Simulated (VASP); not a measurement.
Set up this calculation in VASP 6.6.1, as the native input.

* Task: single point
* Functional: PBE
* Potentials or basis: VASP PAW PBE potentials, release 64 (H)
* Cutoff: 520 eV
* k mesh: 20 × 20 × 20
* Occupations: fermi-dirac, width 0.05 eV
* Spin: no spin polarisation
* Dipole correction: no
* Further INCAR settings: ALGO = Normal; EDIFF = 1e-06; NBANDS = 6

The structure of H lies in POSCAR:

```
H
1.0
   -0.9126634929      0.9126634929      0.9126634929
    0.9126634929     -0.9126634929      0.9126634929
    0.9126634929      0.9126634929     -0.9126634929
H
1
Direct
    0.0000000000      0.0000000000      0.0000000000
```

This cell differs from its parent crystal: volume scaled by 1.025.

These files were run (other wordings do the same):

INCAR

```
  PREC = Accurate
  ENCUT = 520
  EDIFF = 1E-6
  ISMEAR = -1
  SIGMA = 0.05
  LREAL = F
  LASPH = T
  NELM = 100
  ALGO = Normal
  ISIF = 2
  LWAVE = F
  LCHARG = F
  GGA = PE
  NBANDS = 6
```

KPOINTS

```
regular mesh
0
Gamma
  20 20 20
```

Potentials or basis: VASP PAW PBE potentials, release 64 (H).

Launch:

```console
$ cat potpaw_PBE.64/H/POTCAR > POTCAR
$ mpirun -np 1 vasp_std > vasp.out
```

Results of the run:

The pressure is -3.1 GPa.

It took 2 s on 1 thread of AMD EPYC 9R45 96-Core Processor (Zen 5), on a shared host, peak memory 0.07 GiB.
